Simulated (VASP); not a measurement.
Set up this calculation in VASP 6.6.1, as the native input.

```yaml
Task: relaxation of cell and atoms
Functional: PBE
Potentials_or_basis: VASP PAW PBE potentials, release 64 (Al, Si, N)
Cutoff: 600 eV
k_mesh: 3 × 3 × 3
Occupations: gaussian, width 0.2 eV
Spin: no spin polarisation
Dipole_correction: no
Further_INCAR_settings: ALGO = Normal; EDIFF = 1e-07; IBRION = 2; EDIFFG = -0.08; NSW = 36; ISIF = 3
```

The structure of Al3Si2N3 lies in POSCAR:

```
Al3Si2N3
1.0
    4.9841979900      0.0000000000      0.0000000000
    0.0000000000      4.9841979900      0.0000000000
    0.0000000000      0.0000000000      4.9841979900
Al Si N
3 2 3
Direct
    0.0000000000      0.5000000000      0.5000000000
    0.5000000000      0.0000000000      0.5000000000
    0.5000000000      0.5000000000      0.0000000000
    0.0000000000      0.0000000000      0.0000000000
    0.5000000000      0.5000000000      0.5000000000
    0.5000000000      0.0000000000      0.0000000000
    0.0000000000      0.5000000000      0.0000000000
    0.0000000000      0.0000000000      0.5000000000
```

The cell was generated, and may not be a known phase.

One way to write it, as run:

INCAR

```
SYSTEM = Al3Si2N3
  ALGO = Normal
  EDIFF = 1E-7
  EDIFFG = -0.08
  ENCUT = 600
  GGA = PE
  GGA_COMPAT = .FALSE.
  IBRION = 2
  ISIF = 3
  ISMEAR = 0
  LASPH = .TRUE.
  LCHARG = .FALSE.
  LREAL = .FALSE.
  LWAVE = .FALSE.
  NELM = 120
  NELMIN = 4
  NSW = 36
  PREC = Accurate
  SIGMA = 0.2
```

KPOINTS

```
k-points
0
G
  3 3 3
  0 0 0
```

Potentials or basis: VASP PAW PBE potentials, release 64 (Al, Si, N).

Command:

```console
$ cat potpaw_PBE.64/Al/POTCAR potpaw_PBE.64/Si/POTCAR potpaw_PBE.64/N/POTCAR > POTCAR
$ mpirun -np 1 vasp_std > vasp.out
```

It gave:

The relaxed volume is 11.25 Å³/atom and the relaxed cell is a = 4.481 Å, b = 4.481 Å, c = 4.481 Å, α = 90.00°, β = 90.00°, γ = 90.00°. The space group after relaxing (to 0.1 Å) is Pm-3m (No. 221) and the energy gained by relaxing is 411.5 meV/atom. The ionic steps are 3 and the pressure after relaxing is 0.2 GPa. The band gap on the k mesh is zero (bands 16 and 17 overlap by 0.12 eV).

Caveat: the k points lie up to 0.47 Å⁻¹ apart in the final cell; the volume moved by over 15 % at a fixed basis, so the end points are rough.

Run time: 31 s on 1 thread of Intel Xeon 8481C, on a shared host, peak memory 0.24 GiB.
